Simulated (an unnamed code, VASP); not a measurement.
**CoO: VASP and the unnamed code over several settings**

```xyz
2
Lattice="-1.5080 1.5080 2.1072 1.5080 -1.5080 2.1072 1.5080 1.5080 -2.1072" Properties=species:S:1:pos:R:3 pbc="T T T"
Co    0.0000    0.0000    0.0000
O     0.0000    0.0000    2.1072
```

Single points on this cell with VASP 6.6.1 and the unnamed code. Each row is one pair of runs. Alike in all rows: smearing: fermi-dirac, width 0.05 eV; the unnamed code's potentials, cutoff: unnamed-code PAW, 420 eV.

```tsv
level	spin	k mesh	VASP's potentials, cutoff	pressure (GPa), VASP	pressure (GPa), the unnamed code	net moment per atom (μB), VASP	net moment per atom (μB), the unnamed code
PBEsol	collinear, typed start	10 × 10 × 10	VASP PAW PBE potentials, release 64 (Co_sv, O), 700 eV	14.8	15.7	2.00	2.00
PBE	collinear, zero start	10 × 10 × 10	VASP PAW PBE potentials, release 64 (Co, O), 520 eV	-18.1	-18.0	-	-
PBE	collinear, typed start	10 × 10 × 10	VASP PAW PBE potentials, release 64 (Co, O), 520 eV	-17.1	-17.0	0.25	0.25
PBEsol	collinear, typed start	12 × 12 × 12	VASP PAW PBE potentials, release 64 (Co_sv, O), 700 eV	-10.1	-9.1	1.47	1.47
PBE	collinear, typed start	12 × 12 × 12	VASP PAW PBE potentials, release 64 (Co_sv, O), 700 eV	?	0.0	?	1.46
```

Problem. Fill in what VASP gave in row 5.

Solution. Pressure (GPa): -1.0; net moment per atom (μB): 1.46.

VASP's potentials hold 15 valence electrons a cell and the unnamed code's 23 in some rows, so a difference there can come from the potentials and not from the codes.

Wall times: PBE single point in the unnamed code (3 runs), 1.7 to 62 s each on 2 threads. Between them, the runs used 1 to 2 threads of various AMD EPYC, Arm Neoverse and Intel Xeon processors. The hosts were shared, so the times are rough. The unnamed code was a development build.
